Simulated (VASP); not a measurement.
Write the native input for VASP 6.6.1 that does the following.

| Property | Result |
| --- | --- |
| Task | relaxation of cell and atoms |
| Functional | PBE |
| Potentials or basis | VASP PAW PBE potentials, release 64 (B, C) |
| Cutoff | 600 eV |
| k mesh | 5 × 5 × 3 |
| Occupations | gaussian, width 0.2 eV |
| Spin | no spin polarisation |
| Dipole correction | no |
| Further INCAR settings | ALGO = Normal; EDIFF = 1e-07; IBRION = 2; EDIFFG = -0.08; NSW = 36; ISIF = 3 |

The structure of B3C2 lies in POSCAR:

```
B3C2
1.0
    4.0304871300      0.0000000000      0.0000000000
   -2.0152435600      3.4905042400      0.0000000000
    0.0000000000      0.0000000000      6.6781871900
B C
6 4
Direct
    0.7773000400      0.2226999600      0.5000000000
    0.7773000400      0.5546000800      0.5000000000
    0.4453999200      0.2226999600      0.5000000000
    0.2226999600      0.7773000400      0.5000000000
    0.2226999600      0.4453999200      0.5000000000
    0.5546000800      0.7773000400      0.5000000000
    0.5000000000      0.0000000000      0.0000000000
    0.0000000000      0.5000000000      0.0000000000
    0.5000000000      0.5000000000      0.0000000000
    0.0000000000      0.0000000000      0.0000000000
```

The cell was generated, and may not be a known phase.

One way to write it, as run:

INCAR

```
PREC = Accurate
ENCUT = 600
EDIFF = 1E-7
ISMEAR = 0
SIGMA = 0.2
LREAL = F
LASPH = T
NELM = 120
ALGO = Normal
ISIF = 3
LWAVE = F
LCHARG = F
GGA = PE
IBRION = 2
NSW = 36
EDIFFG = -0.08
GGA_COMPAT = F
NELMIN = 4
```

KPOINTS

```
Automatic mesh
0
Gamma
  5 5 3
```

Potentials or basis: VASP PAW PBE potentials, release 64 (B, C).

The run is started by

```bash
$ cat potpaw_PBE.64/B/POTCAR potpaw_PBE.64/C/POTCAR > POTCAR
$ mpirun -np 1 vasp_std > vasp.out
```

Results of the run:

* Relaxed volume: 11.09 Å³/atom
* Relaxed cell: a = 4.376 Å, b = 4.376 Å, c = 6.688 Å, α = 90.00°, β = 90.00°, γ = 120.00°
* Space group after relaxing (to 0.1 Å): P6/mmm (No. 191)
* Pressure after relaxing: 0.8 GPa
* Largest force after relaxing: 0.064 eV/Å
* Band gap on the k mesh: zero (bands 17 and 18 overlap by 2.04 eV)

Caveat: the k points lie up to 0.33 Å⁻¹ apart in the final cell, too coarse for converged energies and pressures of a metal; the volume moved by over 15 % at a fixed basis, so the end points are rough; this functional lacks dispersion, which binds layers or chains, so the pressure and a relaxed spacing across them are unreliable; the relaxation stopped at a loose force limit of 0.08 eV/Å, so its end isn't a converged minimum.

Run time: 5.6 min on 1 thread of Intel Xeon 8481C (shared host), peak memory 0.23 GiB.
